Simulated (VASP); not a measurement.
# Ho2O in VASP: notebook

The runs below take Ho2O through single point, relaxation of shape and atoms at fixed volume, with PBE.

Program: VASP 6.6.1. These are calculated values, not measurements. Logs are shortened: lines on timing, memory, paths and dates and some standing lists are left out, and cuts for length are marked.

**1. The cell of the first run**

Symmetry: P4_2/nmc, No. 137, tetragonal system. The conventional cell has a = 3.716 Å, b = 3.716 Å, c = 10.496 Å, α = 90.00°, β = 90.00°, γ = 90.00°. Ho (site symmetry 2mm) has 2 O at 2.21 Å within 2.9 Å. Within 2.9 Å of O (site symmetry -4m2) lie 4 Ho at 2.21 Å.

The cell was built from a structure type or drawn by symmetry, and may not be a known phase.

**2. Single point, PBE**

The input, INCAR:

```
SYSTEM = Ho2O
  PREC = Accurate
  ENCUT = 600
  EDIFF = 1E-6
  ISMEAR = 0
  SIGMA = 0.2
  LREAL = .FALSE.
  LASPH = .TRUE.
  NELM = 200
  ALGO = Normal
  ISIF = 2
  LWAVE = .FALSE.
  LCHARG = .FALSE.
  GGA = PE
  NBANDS = 33
  GGA_COMPAT = .FALSE.
  LMAXMIX = 6
```

The input, KPOINTS:

```
regular mesh
0
G
  4 4 2
  0 0 0
```

The input, POSCAR:

```
Ho2O
1.0
    3.7157478081      0.0000000000      0.0000000000
    0.0000000000      3.7157478081      0.0000000000
    0.0000000000      0.0000000000     10.4962451006
Ho O
4 2
Direct
    0.5000000000      0.0000000000      0.1132161557
    0.5000000000      0.0000000000      0.6132161557
    0.0000000000      0.5000000000      0.3867838443
    0.0000000000      0.5000000000      0.8867838443
    0.0000000000      0.0000000000      0.5000000000
    0.5000000000      0.5000000000      0.0000000000
```

Potentials or basis: VASP PAW PBE potentials, release 64 (Ho_3, O), 4f in core.

Command:

```
> cat potpaw_PBE.64/Ho_3/POTCAR potpaw_PBE.64/O/POTCAR > POTCAR
> mpirun -np 1 vasp_std > vasp.out
```

OUTCAR:

```text
SYSTEM = Ho2O
   PREC = Accurate
   ENCUT = 600
   EDIFF = 1E-6
   ISMEAR = 0
   LREAL = .FALSE.
   LASPH = .TRUE.
   NELM = 200
   ISIF = 2
   GGA = PE

 ion  position               nearest neighbor table
   1  0.500  0.000  0.113-   6 2.21   6 2.21   4 3.54   4 3.54   4 3.54   4 3.54
   2  0.500  0.000  0.613-   5 2.21   5 2.21   3 3.54   3 3.54   3 3.54   3 3.54
   3  0.000  0.500  0.387-   5 2.21   5 2.21   2 3.54   2 3.54   2 3.54   2 3.54
   4  0.000  0.500  0.887-   6 2.21   6 2.21   1 3.54   1 3.54   1 3.54   1 3.54
   5  0.000  0.000  0.500-   2 2.21   3 2.21   3 2.21   2 2.21
   6  0.500  0.500  0.000-   1 2.21   4 2.21   1 2.21   4 2.21

  LATTYP: Found a simple tetragonal cell.
 ALAT       =     3.7157478081
 C/A-ratio  =     2.8248001863

  Lattice vectors:

 A1 = (   3.7157478081,   0.0000000000,   0.0000000000)
 A2 = (   0.0000000000,   3.7157478081,   0.0000000000)
 A3 = (   0.0000000000,   0.0000000000,  10.4962451006)

Analysis of symmetry for initial positions (statically):
=====================================================================
 Subroutine PRICEL returns:
 Original cell was already a primitive cell.

 Routine SETGRP: Setting up the symmetry group for a
 simple tetragonal supercell.

 Subroutine GETGRP returns: Found 16 space group operations
 (whereof  8 operations were pure point group operations)
 out of a pool of 16 trial point group operations.

The static configuration has the point symmetry D_2d.
 The point group associated with its full space group is D_4h.

Analysis of symmetry for dynamics (positions and initial velocities):
=====================================================================
 Subroutine PRICEL returns:
 Original cell was already a primitive cell.

 Routine SETGRP: Setting up the symmetry group for a
 simple tetragonal supercell.

 Subroutine GETGRP returns: Found 16 space group operations
 (whereof  8 operations were pure point group operations)
 out of a pool of 16 trial point group operations.

The dynamic configuration has the point symmetry D_2d.
 The point group associated with its full space group is D_4h.

 Subroutine INISYM returns: Found 16 space group operations
 (whereof  8 operations are pure point group operations),
 and found     1 'primitive' translations

----------------------------------------------------------------------------------------

                                     Primitive cell

  volume of cell :     144.9194

  direct lattice vectors                    reciprocal lattice vectors
     3.715747808  0.000000000  0.000000000     0.269124831  0.000000000  0.000000000
     0.000000000  3.715747808  0.000000000     0.000000000  0.269124831  0.000000000
     0.000000000  0.000000000 10.496245101     0.000000000  0.000000000  0.095272165

  length of vectors
     3.715747808  3.715747808 10.496245101     0.269124831  0.269124831  0.095272165

  position of ions in fractional coordinates (direct lattice)
     0.500000000  0.000000000  0.113216156
     0.500000000  0.000000000  0.613216156
     0.000000000  0.500000000  0.386783844
     0.000000000  0.500000000  0.886783844
     0.000000000  0.000000000  0.500000000
     0.500000000  0.500000000  0.000000000

  ion indices of the primitive-cell ions
   primitive index   ion index
                 1           1
                 2           2
                 3           3
                 4           4
                 5           5
                 6           6

----------------------------------------------------------------------------------------

 KPOINTS: regular mesh

Automatic generation of k-mesh.
 Grid dimensions read from file:
 generate k-points for:    4    4    2

 Generating k-lattice:

  Cartesian coordinates                     Fractional coordinates (reciprocal lattice)
     0.067281208  0.000000000  0.000000000     0.250000000  0.000000000  0.000000000
     0.000000000  0.067281208  0.000000000     0.000000000  0.250000000  0.000000000
     0.000000000  0.000000000  0.047636083     0.000000000  0.000000000  0.500000000

  Length of vectors
     0.067281208  0.067281208  0.047636083

  Shift w.r.t. Gamma in fractional coordinates (k-lattice)
     0.000000000  0.000000000  0.000000000

 Subroutine IBZKPT returns following result:
 ===========================================

 Found     12 irreducible k-points:

 Following reciprocal coordinates:
            Coordinates               Weight
  0.000000  0.000000  0.000000      1.000000
  0.250000  0.000000  0.000000      4.000000
  0.500000  0.000000  0.000000      2.000000
  0.250000  0.250000  0.000000      4.000000
  0.500000  0.250000  0.000000      4.000000
  0.500000  0.500000  0.000000      1.000000
  0.000000  0.000000  0.500000      1.000000
  0.250000  0.000000  0.500000      4.000000
  0.500000  0.000000  0.500000      2.000000
  0.250000  0.250000  0.500000      4.000000
  0.500000  0.250000  0.500000      4.000000
  0.500000  0.500000  0.500000      1.000000
   k-points           NKPTS =     12   k-points in BZ     NKDIM =     12   number of bands    NBANDS=     33
   number of dos      NEDOS =    301   number of ions     NIONS =      6
   total plane-waves  NPLWV =  75600
   dimension x,y,z NGX =    30 NGY =   30 NGZ =   84
   dimension x,y,z NGXF=    60 NGYF=   60 NGZF=  168
   ions per type =               4   2
   NGX,Y,Z   is equivalent  to a cutoff of  13.42, 13.42, 13.30 a.u.
   NGXF,Y,Z  is equivalent  to a cutoff of  26.84, 26.84, 26.61 a.u.
 SYSTEM =  Ho2O
   PREC   = accura    normal or accurate (medium, high low for compatibility)
   ISTART =      0    job   : 0-new  1-cont  2-samecut
   ICHARG =      2    charge: 1-file 2-atom 10-const
   ISPIN  =      1    spin polarized calculation?
   LNONCOLLINEAR =      F non collinear calculations
   LSORBIT =      F    spin-orbit coupling
   LASPH  =      T    aspherical Exc in radial PAW
   ENCUT  =  600.0 eV  44.10 Ry    6.64 a.u.   7.42  7.42 20.96*2*pi/ulx,y,z
   NELM   =    200;   NELMIN=  2; NELMDL= -5     # of ELM steps
   EDIFF  = 0.1E-05   stopping-criterion for ELM
   LREAL  =      F    real-space projection
   EDIFFG = 0.1E-04   stopping-criterion for IOM
   NSW    =      0    number of steps for IOM
   IBRION =     -1    ionic relax: 0-MD 1-quasi-New 2-CG
   NFREE  =      0    steps in history (QN), initial steepest desc. (CG)
   ISIF   =      2    stress and relaxation
   ISYM   =      2    0-nonsym 1-usesym 2-fastsym
   POTIM  = 0.5000    time-step for ionic-motion
   TEBEG  =    0.0;   TEEND  =   0.0 temperature during run
   PSTRESS=    0.0 pullay stress
   NELECT =      48.0000    total number of electrons
   NUPDOWN=      -1.0000    fix difference up-down
   EMIN   =  10.00;   EMAX   =-10.00  energy-range for DOS
   EFERMI =   0.00;   METHOD = LEGACY
   ISMEAR =     0;   SIGMA  =   0.20  broadening in eV -4-tet -1-fermi 0-gaus
   EFERMI_NEDOS =   21; number of points for ismear=-14 and -15
   IALGO  =     38    algorithm
   IMIX   =      4    mixing-type and parameters
     AMIX     =   0.40;   BMIX     =  1.00
     AMIX_MAG =   1.60;   BMIX_MAG =  1.00
  volume/ion in A,a.u.               =      24.15       162.99
  Fermi-wavevector in a.u.,A,eV,Ry     =   1.132695  2.140484 17.456257  1.282999
  Thomas-Fermi vector in A             =   2.269397
   LORBIT       =      0    0 simple, 1 ext, 2 COOP (PROOUT), +10 PAW based schemes
   GGA     = PE    functional components
   LHFCALC =     F    Hartree Fock is set to
   AEXX    =    0.0000 exact exchange contribution
   IVDW    =     0    specifies the selected vdW correction
   LEPSILON=     F    determine dielectric tensor
   LRPA    =     F    only Hartree local field effects (RPA)
 non-spin polarized calculation
 Gauss-broadening in eV      SIGMA  =   0.20
  energy-cutoff  :      600.00
  volume of cell :      144.92
 maximum number of plane-waves:      4884
 NGX is ok and might be reduce to    30
   NGX = 15   NGY = 15   NGZ = 41

 number of electron      48.0000000 magnetization

 Free energy of the ion-electron system (eV)
  ---------------------------------------------------
  ext. energy  EPLUGINS =         0.00000000
  ---------------------------------------------------
  free energy    TOTEN  =       -39.53004483 eV

  energy without entropy =      -39.44974628  energy(sigma->0) =      -39.48989556

 E-fermi :   3.2661     XC(G=0):  -9.7156

 val. band max:        3.1958336949   @ k =   0.5000   0.5000   0.0000
 cond. band min:       3.2739705424   @ k =   0.2500   0.2500   0.0000
 fundamental gap:      0.0781368475
 Fermi energy:         3.2661059063

 k-point     1 :       0.0000    0.0000    0.0000
  band No.  band energies     occupation
      1     -21.6139      2.00000
      2     -21.5214      2.00000
      3     -21.0872      2.00000
      4     -21.0872      2.00000
      5     -21.0510      2.00000
      6     -21.0510      2.00000
[... 25 lines left out ...]
     32       6.8254      0.00000
     33       6.9297      0.00000

 k-point     2 :       0.2500    0.0000    0.0000
  band No.  band energies     occupation
      1     -21.6924      2.00000
      2     -21.6865      2.00000
      3     -21.2169      2.00000
      4     -21.1550      2.00000
      5     -21.0566      2.00000
      6     -21.0308      2.00000
[... 25 lines left out ...]
     32       6.6423      0.00000
     33       6.7556      0.00000
[... 322 lines left out ...]
     32       6.1326      0.00000
     33       6.9699      0.00000

 k-point    12 :       0.5000    0.5000    0.5000
  band No.  band energies     occupation
      1     -22.0450      2.00000
      2     -22.0450      2.00000
      3     -21.1728      2.00000
      4     -21.1728      2.00000
      5     -21.1111      2.00000
      6     -21.1111      2.00000
[... 25 lines left out ...]
     32       7.1545      0.00000
     33       7.1547      0.00000

------------------------ aborting loop because EDIFF is reached ----------------------------------------

  FORCE on cell =-STRESS in cart. coord.  units (eV):
  Direction    XX          YY          ZZ          XY          YZ          ZX
  --------------------------------------------------------------------------------------
  -------------------------------------------------------------------------------------
  Total        0.8862846      0.8862846      0.6661817      0.0000000      0.0000000      0.0000000
  in kB        9.7984497      9.7984497      7.3650697      0.0000000      0.0000000      0.0000000
  external PRESSURE =       8.9873231 kB  Pullay stress =       0.0000000 kB

 VOLUME and BASIS-vectors are now :
 -----------------------------------------------------------------------------
  energy-cutoff  :      600.00
  volume of cell :      144.92
      direct lattice vectors                 reciprocal lattice vectors
     3.715747808  0.000000000  0.000000000     0.269124831  0.000000000  0.000000000
     0.000000000  3.715747808  0.000000000     0.000000000  0.269124831  0.000000000
     0.000000000  0.000000000 10.496245101     0.000000000  0.000000000  0.095272165

 POSITION                                       TOTAL-FORCE (eV/Angst)
 -----------------------------------------------------------------------------------
      1.85787      0.00000      1.18834         0.000000     -0.000000      0.139887
      1.85787      0.00000      6.43647        -0.000000      0.000000      0.139887
      0.00000      1.85787      4.05978        -0.000000      0.000000     -0.139887
      0.00000      1.85787      9.30790        -0.000000      0.000000     -0.139887
      0.00000      0.00000      5.24812        -0.000000      0.000000      0.000000
      1.85787      1.85787      0.00000        -0.000000      0.000000      0.000000
 -----------------------------------------------------------------------------------
    total drift:                                0.000000      0.000000     -0.000000

  FREE ENERGIE OF THE ION-ELECTRON SYSTEM (eV)
  ---------------------------------------------------
  free  energy   TOTEN  =       -39.5300448348 eV

  energy  without entropy=      -39.4497462799  energy(sigma->0) =      -39.48989556
```

Wall time 1.7 min (1 thread of Intel Xeon Platinum 8488C (Sapphire Rapids), shared host); peak memory 0.27 GiB.

What came out:

```yaml
Free_energy: -39.5300 eV
Pressure: 0.9 GPa
Largest_force: 0.140 eV/Å
Band_gap_on_the_k_mesh: zero (bands 24 and 25 overlap by 0.01 eV)
```

Forces on the atoms (eV/Å):
```
Ho   0.000  0.000  0.140
Ho   0.000  0.000  0.140
Ho   0.000  0.000 -0.140
Ho   0.000  0.000 -0.140
O    0.000  0.000  0.000
O    0.000  0.000  0.000
```

Stress tensor (GPa, compression positive):
```
0.98 0.00 0.00
0.00 0.98 0.00
0.00 0.00 0.74
```

Levels at points of the mesh, in eV from the Fermi level:
```csv
k point,band 20,band 21,band 22,band 23,band 24,band 25,band 26,band 27,band 28,band 29
"(0.00, 0.00, 0.00)",-5.50,-4.03,-2.35,-2.19,-0.82,0.65,1.12,1.37,2.67,2.67
"(0.50, 0.00, 0.00)",-5.60,-1.58,-1.58,-0.86,-0.86,0.41,0.41,1.67,1.67,2.20
"(0.50, 0.50, 0.00)",-4.62,-0.63,-0.63,-0.07,-0.07,0.23,0.23,0.28,0.28,1.02
"(0.00, 0.00, 0.50)",-5.50,-3.49,-3.49,-1.14,-1.14,0.62,0.62,2.45,2.45,2.68
"(0.50, 0.00, 0.50)",-5.60,-1.62,-1.62,-0.73,-0.73,0.26,0.26,1.63,1.63,2.16
"(0.50, 0.50, 0.50)",-4.62,-0.64,-0.64,0.05,0.05,0.05,0.05,0.28,0.28,1.02
```

Caveat: the k points lie up to 0.42 Å⁻¹ apart; spin-orbit coupling is left out, which moves the levels of the heavy elements; the 4f electrons are frozen in the core, so they carry no moment and show no levels; the run has no spin polarisation.

(Part 1 of 2 ends here.)
